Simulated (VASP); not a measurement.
# W4N in VASP: relaxation of the atoms with PBE

Aim: the relaxation of the atoms of W4N with PBE.

All numbers are computed with VASP 6.6.1; they aren't measurements. Logs are shortened: lines on timing, memory, paths and dates and some standing lists are left out, and cuts for length are marked.

### Step 1. The cell of the first run

The cell holds a slab with vacuum, 5 atoms: a = 3.184 Å, b = 3.184 Å, c = 20.143 Å, α = 90.00°, β = 90.00°, γ = 90.00°.

### Step 2. Relaxation of the atoms, PBE

INCAR

```
SYSTEM = W4N
  PREC = Accurate
  ENCUT = 520
  EDIFF = 1E-6
  ISMEAR = 0
  SIGMA = 0.1
  LREAL = .False.
  LASPH = .True.
  NELM = 60
  ALGO = Normal
  ISIF = 2
  LWAVE = .False.
  LCHARG = .False.
  LDIPOL = .True.
  IDIPOL = 3
  DIPOL = 0.5 0.5 0.362
  GGA = PE
  IBRION = 2
  NSW = 36
  EDIFFG = -0.025
```

KPOINTS

```
regular mesh
0
Gamma
  8 8 1
  0 0 0
```

POSCAR

```
W4N
1.0
    3.1836991688      0.0000000000      0.0000000000
    0.0000000000      3.1836991688      0.0000000000
    0.0000000000      0.0000000000     20.1425775749
W N
4 1
Selective dynamics
Direct
    0.5000000000      0.5000000000      0.1985843165  F F F
    0.0000000000      0.0000000000      0.2776134069  F F F
    0.5000000000      0.5000000000      0.3599451800  F F F
    0.0000000000      0.0000000000      0.4290700901  F F F
    0.0000000000      0.0000000000      0.5452419152  F F T
```

Potentials or basis: VASP PAW PBE potentials, release 64 (W_sv, N).

Launch:

```console
$ cat potpaw_PBE.64/W_sv/POTCAR potpaw_PBE.64/N/POTCAR > POTCAR
$ mpirun -np 1 vasp_std > vasp.out
```

OUTCAR:

```text
SYSTEM = W4N
   PREC = Accurate
   ENCUT = 520
   EDIFF = 1E-6
   ISMEAR = 0
   LREAL = .False.
   LASPH = .True.
   NELM = 60
   ISIF = 2
   GGA = PE
   IBRION = 2
   NSW = 36
   EDIFFG = -0.025

 ion  position               nearest neighbor table
   1  0.500  0.500  0.199-   2 2.76   2 2.76   2 2.76   2 2.76   3 3.25
   2  0.000  0.000  0.278-   1 2.76   1 2.76   1 2.76   1 2.76   3 2.80   3 2.80   3 2.80   3 2.80
                             4 3.05
   3  0.500  0.500  0.360-   4 2.65   4 2.65   4 2.65   4 2.65   2 2.80   2 2.80   2 2.80   2 2.80
                             1 3.25
   4  0.000  0.000  0.429-   5 2.34   3 2.65   3 2.65   3 2.65   3 2.65   2 3.05
   5  0.000  0.000  0.545-   4 2.34

  LATTYP: Found a simple tetragonal cell.
 ALAT       =     3.1836991688
 C/A-ratio  =     6.3267841925

  Lattice vectors:

 A1 = (   3.1836991688,   0.0000000000,   0.0000000000)
 A2 = (   0.0000000000,   3.1836991688,   0.0000000000)
 A3 = (   0.0000000000,   0.0000000000,  20.1425775749)

Analysis of symmetry for initial positions (statically):
=====================================================================
 Subroutine PRICEL returns:
 Original cell was already a primitive cell.

 Routine SETGRP: Setting up the symmetry group for a
 simple tetragonal supercell.

 Subroutine GETGRP returns: Found  8 space group operations
 (whereof  8 operations were pure point group operations)
 out of a pool of 16 trial point group operations.

The static configuration has the point symmetry C_4v.

Analysis of symmetry for dynamics (positions and initial velocities):
=====================================================================
 Subroutine PRICEL returns:
 Original cell was already a primitive cell.

 Routine SETGRP: Setting up the symmetry group for a
 simple tetragonal supercell.

 Subroutine GETGRP returns: Found  8 space group operations
 (whereof  8 operations were pure point group operations)
 out of a pool of 16 trial point group operations.

The dynamic configuration has the point symmetry C_4v.

Analysis of constrained symmetry for selective dynamics:
=====================================================================
 Subroutine PRICEL returns:
 Original cell was already a primitive cell.

 Routine SETGRP: Setting up the symmetry group for a
 simple tetragonal supercell.

 Subroutine GETGRP returns: Found  8 space group operations
 (whereof  8 operations were pure point group operations)
 out of a pool of 16 trial point group operations.

The constrained configuration has the point symmetry C_4v.

 Subroutine INISYM returns: Found  8 space group operations
 (whereof  8 operations are pure point group operations),
 and found     1 'primitive' translations

----------------------------------------------------------------------------------------

                                     Primitive cell

  volume of cell :     204.1640

  direct lattice vectors                    reciprocal lattice vectors
     3.183699169  0.000000000  0.000000000     0.314100029  0.000000000  0.000000000
     0.000000000  3.183699169  0.000000000     0.000000000  0.314100029  0.000000000
     0.000000000  0.000000000 20.142577575     0.000000000  0.000000000  0.049646079

  length of vectors
     3.183699169  3.183699169 20.142577575     0.314100029  0.314100029  0.049646079

  position of ions in fractional coordinates (direct lattice)
     0.500000000  0.500000000  0.198584317
     0.000000000  0.000000000  0.277613407
     0.500000000  0.500000000  0.359945180
     0.000000000  0.000000000  0.429070090
     0.000000000  0.000000000  0.545241915

  ion indices of the primitive-cell ions
   primitive index   ion index
                 1           1
                 2           2
                 3           3
                 4           4
                 5           5

----------------------------------------------------------------------------------------

 KPOINTS: regular mesh

Automatic generation of k-mesh.
 Grid dimensions read from file:
 generate k-points for:    8    8    1

 Generating k-lattice:

  Cartesian coordinates                     Fractional coordinates (reciprocal lattice)
     0.039262504  0.000000000  0.000000000     0.125000000  0.000000000  0.000000000
     0.000000000  0.039262504  0.000000000     0.000000000  0.125000000  0.000000000
     0.000000000  0.000000000  0.049646079     0.000000000  0.000000000  1.000000000

  Length of vectors
     0.039262504  0.039262504  0.049646079

  Shift w.r.t. Gamma in fractional coordinates (k-lattice)
     0.000000000  0.000000000  0.000000000

 Subroutine IBZKPT returns following result:
 ===========================================

 Found     15 irreducible k-points:

 Following reciprocal coordinates:
            Coordinates               Weight
  0.000000  0.000000  0.000000      1.000000
  0.125000  0.000000  0.000000      4.000000
  0.250000  0.000000  0.000000      4.000000
  0.375000  0.000000  0.000000      4.000000
  0.500000  0.000000  0.000000      2.000000
  0.125000  0.125000  0.000000      4.000000
  0.250000  0.125000  0.000000      8.000000
  0.375000  0.125000  0.000000      8.000000
  0.500000  0.125000  0.000000      4.000000
  0.250000  0.250000  0.000000      4.000000
  0.375000  0.250000  0.000000      8.000000
  0.500000  0.250000  0.000000      4.000000
  0.375000  0.375000  0.000000      4.000000
  0.500000  0.375000  0.000000      4.000000
  0.500000  0.500000  0.000000      1.000000
   k-points           NKPTS =     15   k-points in BZ     NKDIM =     15   number of bands    NBANDS=     36
   number of dos      NEDOS =    301   number of ions     NIONS =      5
   total plane-waves  NPLWV =  86400
   dimension x,y,z NGX =    24 NGY =   24 NGZ =  150
   dimension x,y,z NGXF=    48 NGYF=   48 NGZF=  300
   ions per type =               4   1
   NGX,Y,Z   is equivalent  to a cutoff of  12.53, 12.53, 12.38 a.u.
   NGXF,Y,Z  is equivalent  to a cutoff of  25.06, 25.06, 24.76 a.u.
 SYSTEM =  W4N
   PREC   = accura    normal or accurate (medium, high low for compatibility)
   ISTART =      0    job   : 0-new  1-cont  2-samecut
   ICHARG =      2    charge: 1-file 2-atom 10-const
   ISPIN  =      1    spin polarized calculation?
   LNONCOLLINEAR =      F non collinear calculations
   LSORBIT =      F    spin-orbit coupling
   LASPH  =      T    aspherical Exc in radial PAW
   ENCUT  =  520.0 eV  38.22 Ry    6.18 a.u.   5.92  5.92 37.45*2*pi/ulx,y,z
   NELM   =     60;   NELMIN=  2; NELMDL= -5     # of ELM steps
   EDIFF  = 0.1E-05   stopping-criterion for ELM
   LREAL  =      F    real-space projection
   EDIFFG = -.3E-01   stopping-criterion for IOM
   NSW    =     36    number of steps for IOM
   IBRION =      2    ionic relax: 0-MD 1-quasi-New 2-CG
   NFREE  =      1    steps in history (QN), initial steepest desc. (CG)
   ISIF   =      2    stress and relaxation
   ISYM   =      2    0-nonsym 1-usesym 2-fastsym
   POTIM  = 0.5000    time-step for ionic-motion
   TEBEG  =    0.0;   TEEND  =   0.0 temperature during run
   PSTRESS=    0.0 pullay stress
   NELECT =      61.0000    total number of electrons
   NUPDOWN=      -1.0000    fix difference up-down
   EMIN   =  10.00;   EMAX   =-10.00  energy-range for DOS
   EFERMI =   0.00;   METHOD = LEGACY
   ISMEAR =     0;   SIGMA  =   0.10  broadening in eV -4-tet -1-fermi 0-gaus
   EFERMI_NEDOS =   21; number of points for ismear=-14 and -15
   IALGO  =     38    algorithm
   IMIX   =      4    mixing-type and parameters
     AMIX     =   0.40;   BMIX     =  1.00
     AMIX_MAG =   1.60;   BMIX_MAG =  1.00
  volume/ion in A,a.u.               =      40.83       275.55
  Fermi-wavevector in a.u.,A,eV,Ry     =   1.094439  2.068191 16.297028  1.197798
  Thomas-Fermi vector in A             =   2.230744
   LORBIT       =      0    0 simple, 1 ext, 2 COOP (PROOUT), +10 PAW based schemes
   GGA     = PE    functional components
   LHFCALC =     F    Hartree Fock is set to
   AEXX    =    0.0000 exact exchange contribution
   IVDW    =     0    specifies the selected vdW correction
   LEPSILON=     F    determine dielectric tensor
   LRPA    =     F    only Hartree local field effects (RPA)
 conjugate gradient relaxation of ions
 non-spin polarized calculation
 Gauss-broadening in eV      SIGMA  =   0.10
  energy-cutoff  :      520.00
  volume of cell :      204.16
 maximum number of plane-waves:      5576
 NGX is ok and might be reduce to    24
   NGX = 11   NGY = 11   NGZ = 75

--------------------------------------- Ionic step        1  -------------------------------------------

 number of electron      60.9999992 magnetization

 Free energy of the ion-electron system (eV)
  ---------------------------------------------------
  ext. energy  EPLUGINS =         0.00000000
  ---------------------------------------------------
  free energy    TOTEN  =       -51.42020757 eV

  energy without entropy =      -51.38699742  energy(sigma->0) =      -51.40360249

------------------------ aborting loop because EDIFF is reached ----------------------------------------

  FORCE on cell =-STRESS in cart. coord.  units (eV):
  Direction    XX          YY          ZZ          XY          YZ          ZX
  --------------------------------------------------------------------------------------
  -------------------------------------------------------------------------------------
  Total       -5.2722109     -5.2722109    -12.2177055      0.0000000      0.0000000      0.0000000
  in kB      -41.3736910    -41.3736910    -95.8784804      0.0000000      0.0000000      0.0000000
  external PRESSURE =     -59.5419541 kB  Pullay stress =       0.0000000 kB
[... 98 lines left out ...]
  FREE ENERGIE OF THE ION-ELECTRON SYSTEM (eV)
  ---------------------------------------------------
  free  energy   TOTEN  =       -49.2509301681 eV

  energy  without entropy=      -49.2187178459  energy(sigma->0) =      -49.23482401

 dipolmoment           0.000000      0.000000     -1.307676 electrons x Angstroem

[... ionic steps 4 to 7 ...]

--------------------------------------- Ionic step        8  -------------------------------------------

 number of electron      60.9999991 magnetization

------------------------ aborting loop because EDIFF is reached ----------------------------------------

  FORCE on cell =-STRESS in cart. coord.  units (eV):
  Direction    XX          YY          ZZ          XY          YZ          ZX
  --------------------------------------------------------------------------------------
  -------------------------------------------------------------------------------------
  Total       -2.1210286     -2.1210286      1.4759417      0.0000000      0.0000000      0.0000000
  in kB      -16.6447779    -16.6447779     11.5824568      0.0000000      0.0000000      0.0000000
  external PRESSURE =      -7.2356997 kB  Pullay stress =       0.0000000 kB
[... 63 lines left out ...]
  energy  without entropy=      -53.8562839313  energy(sigma->0) =      -53.87051448

--------------------------------------- Ionic step       10  -------------------------------------------

 number of electron      60.9999990 magnetization

 dipolmoment           0.000000      0.000000      0.245278 electrons x Angstroem

 Free energy of the ion-electron system (eV)
  ---------------------------------------------------
  ext. energy  EPLUGINS =         0.00000000
  ---------------------------------------------------
  free energy    TOTEN  =       -53.88689486 eV

  energy without entropy =      -53.85863494  energy(sigma->0) =      -53.87276490

 E-fermi :  -0.5514     XC(G=0):  -5.8476

 val. band max:       -0.5577881608   @ k =   0.5000   0.1250   0.0000
 cond. band min:      -0.4947071528   @ k =   0.3750   0.1250   0.0000
 fundamental gap:      0.0630810080
 Fermi energy:        -0.5513649638

 k-point     1 :       0.0000    0.0000    0.0000
  band No.  band energies     occupation
      1     -74.4704      2.00000
      2     -74.3648      2.00000
      3     -74.1545      2.00000
      4     -73.4957      2.00000
      5     -38.9082      2.00000
      6     -38.7592      2.00000
[... 574 lines left out ...]
     35       2.3144      0.00000
     36       2.8717      0.00000

------------------------ aborting loop because EDIFF is reached ----------------------------------------

 vacuum level on the upper side and lower side of the slab       (xc-potential included)         2.122        -2.140

  FORCE on cell =-STRESS in cart. coord.  units (eV):
  Direction    XX          YY          ZZ          XY          YZ          ZX
  --------------------------------------------------------------------------------------
  -------------------------------------------------------------------------------------
  Total       -2.1728785     -2.1728785      0.9237711      0.0000000      0.0000000     -0.0000000
  in kB      -17.0516708    -17.0516708      7.2492962      0.0000000      0.0000000     -0.0000000
  external PRESSURE =      -8.9513484 kB  Pullay stress =       0.0000000 kB

 VOLUME and BASIS-vectors are now :
 -----------------------------------------------------------------------------
  energy-cutoff  :      520.00
  volume of cell :      204.16
      direct lattice vectors                 reciprocal lattice vectors
     3.183699169  0.000000000  0.000000000     0.314100029  0.000000000  0.000000000
     0.000000000  3.183699169  0.000000000     0.000000000  0.314100029  0.000000000
     0.000000000  0.000000000 20.142577575     0.000000000  0.000000000  0.049646079
[... 11 lines left out ...]
  FREE ENERGIE OF THE ION-ELECTRON SYSTEM (eV)
  ---------------------------------------------------
  free  energy   TOTEN  =       -53.8868948612 eV

  energy  without entropy=      -53.8586349355  energy(sigma->0) =      -53.87276490

 reached required accuracy - stopping structural energy minimisation

 vacuum level on the upper side and lower side of the slab         7.936         3.558
```

Run time: 20 min. Hardware: 1 thread of Intel Xeon Platinum 8259CL at 2.50GHz (Skylake/Cascade Lake), shared host; peak memory 0.34 GiB.

What came out:

| Property | Result |
| --- | --- |
| Free energy | -53.8869 eV |
| Band gap on the k mesh | zero (an odd number of electrons rules out a gap without spin polarisation) |

Final structure:
```yaml
crystal:
  lattice:
    - [3.18370, 0.00000, 0.00000]
    - [0.00000, 3.18370, 0.00000]
    - [0.00000, 0.00000, 20.14258]
  atoms:
    - { symbol: W, position: [0.50000, 0.50000, 0.19858] }
    - { symbol: W, position: [0.00000, 0.00000, 0.27761] }
    - { symbol: W, position: [0.50000, 0.50000, 0.35995] }
    - { symbol: W, position: [0.00000, 0.00000, 0.42907] }
    - { symbol: N, position: [0.00000, 0.00000, 0.51593] }
```

Caveat: spin-orbit coupling is left out, which moves the levels of the heavy elements.
